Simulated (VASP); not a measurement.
Crystal: NbSnSe4.

```
Nb Sn Se
1.0
     0.00000    4.18391    4.18391
     4.18391    0.00000    4.18391
     4.18391    4.18391    0.00000
Nb Sn Se
1 1 4
Cartesian
  4.1839 4.1839 4.1839
  2.0920 2.0920 2.0920
  5.2370 5.2370 7.3148
  7.3148 5.2370 5.2370
  7.3148 7.3148 7.3148
  5.2370 7.3148 5.2370
```

The cell was built from a structure type or drawn by symmetry, and may not be a known phase.

* Program: VASP 6.6.1
* Task: relaxation of cell and atoms
* Functional: PBE
* Potentials or basis: VASP PAW PBE potentials, release 64 (Nb_sv, Sn_d, Se)
* Cutoff: 500 eV
* k mesh: 3 × 3 × 3
* Occupations: gaussian, width 0.15 eV
* Spin: no spin polarisation

At the start: pressure -7.0 GPa; volume 24.41 Å³/atom.

Problem. How do energy, volume and symmetry change on relaxing?

Solution. Over 3 steps the energy falls by 73.8 meV/atom and the volume is 21.40 Å³/atom (-12.3 %); space group F-43m (No. 216, to 0.1 Å) before and after.

Step by step:
```tsv
step	energy change (eV)	largest force (eV/Å)	pressure (GPa)	volume (Å³)
1	0.0000	0.0252	-6.96	146.48
2	-0.4226	0.0695	2.02	125.13
3	-0.4430	0.0632	0.03	128.43
```

Final structure:
```xyz
6
Lattice="0.0000 4.0045 4.0045 4.0045 0.0000 4.0045 4.0045 4.0045 0.0000" Properties=species:S:1:pos:R:3 pbc="T T T"
Nb    4.0045    4.0045    4.0045
Sn    2.0022    2.0022    2.0022
Se    5.0118    5.0118    7.0016
Se    7.0016    5.0118    5.0118
Se    7.0016    7.0016    7.0016
Se    5.0118    7.0016    5.0118
```

Caveat: the k points lie up to 0.45 Å⁻¹ apart in the final cell, too coarse for converged energies and pressures of a metal; the relaxation stopped at a loose force limit of 0.08 eV/Å, so its end isn't a converged minimum.

The PBE cell relaxation behind this (6 atoms in its input) took 1.8 min of wall time on one MPI rank of Intel Xeon Platinum 8488C (Sapphire Rapids). Command: `mpirun -np 1 vasp_std > vasp.out`. The host was shared with other jobs.
